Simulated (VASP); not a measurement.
Here is a VASP 6.6.1 calculation.

INCAR

```
SYSTEM = SnGe7
PREC = Accurate
ENCUT = 500
EDIFF = 1E-6
ISMEAR = 0
SIGMA = 0.1
LREAL = .False.
LASPH = .True.
NELM = 120
ALGO = Normal
ISIF = 2
LWAVE = .False.
LCHARG = .False.
GGA = PE
NBANDS = 66
GGA_COMPAT = .False.
```

KPOINTS

```
regular mesh
0
Gamma
  6 4 4
  0 0 0
```

Contents of POSCAR:

```
SnGe7
1.0
   -2.9479450510      2.9479450510      0.0000000000
    2.9415818703      2.9415818703      5.8824022211
    2.9415818703      2.9415818703     -5.8824022211
Sn Ge
1 7
Direct
    0.5000000000     -0.0002535119      0.5002535119
    0.0000000000     -0.0005196506      0.0000643079
    0.0000000000      0.4999356921      0.5005196506
    0.5000000000      0.5005297631     -0.0005297631
    0.5000000000      0.3881992217      0.6296310210
    0.0000000000      0.3760305846      0.1239694154
    0.0000000000      0.8657089220      0.6342910780
    0.5000000000      0.8703689790      0.1118007783
```

Potentials or basis: VASP PAW PBE potentials, release 64 (Sn_d, Ge_d).

Launch:

```console
$ cat potpaw_PBE.64/Sn_d/POTCAR potpaw_PBE.64/Ge_d/POTCAR > POTCAR
$ mpirun -np 1 vasp_std > vasp.out
```

Estimate the pressure.

-0.1 GPa.

Predict the band gap on the k mesh.

zero (bands 56 and 57 overlap by 0.29 eV).

Predict the largest force.

0.029 eV/Å.

Forces on the atoms (eV/Å):
```
Sn   0.000  0.000  0.010
Ge   0.001  0.001  0.002
Ge  -0.001 -0.001  0.002
Ge   0.000  0.000 -0.003
Ge   0.009  0.009  0.010
Ge   0.000  0.000 -0.002
Ge   0.000  0.000 -0.029
Ge  -0.009 -0.009  0.010
```

Caveat: semilocal functionals underestimate gaps, and a narrow one can read as zero; spin-orbit coupling is left out, which moves the levels of the heavy elements.

Time and hardware: the PBE single point behind this (8 atoms in its input) took 7.4 min of wall time on one MPI rank of virtual AMD Turin. The host was shared with other jobs, which can slow a run.
